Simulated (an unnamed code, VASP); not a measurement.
# Two plane-wave programs on ScAl3

```
Sc Al
1.0
     3.92895    0.00000    0.00000
     0.00000    3.92895    0.00000
     0.00000    0.00000    3.92895
Sc Al
1 3
Direct
  0.00000 0.00000 0.00000
  0.50000 0.00000 0.50000
  0.00000 0.50000 0.50000
  0.50000 0.50000 0.00000
```

Alike in both runs: task single point; functional PBE; k mesh 10 × 10 × 10; occupations gaussian, width 0.1 eV; no spin polarisation.

```csv
,VASP,unnamed code
version,VASP 6.6.1,unnamed code
potentials or method,"VASP PAW PBE potentials, release 64 (Sc_sv, Al)","scalar-relativistic, plane waves, PAW"
plane-wave cutoff (eV),520,420
valence electrons in the cell,20,20
```

```csv
,VASP,unnamed code,unnamed code less VASP
gap on the k mesh at the Fermi level (eV),none,none,-
pressure (GPa),15.0,14.9,-0.08
```

A gap of «none» marks a metal or a gap that the smearing closes. The functional is the same, so the differences come from potentials, cutoffs and numerics.
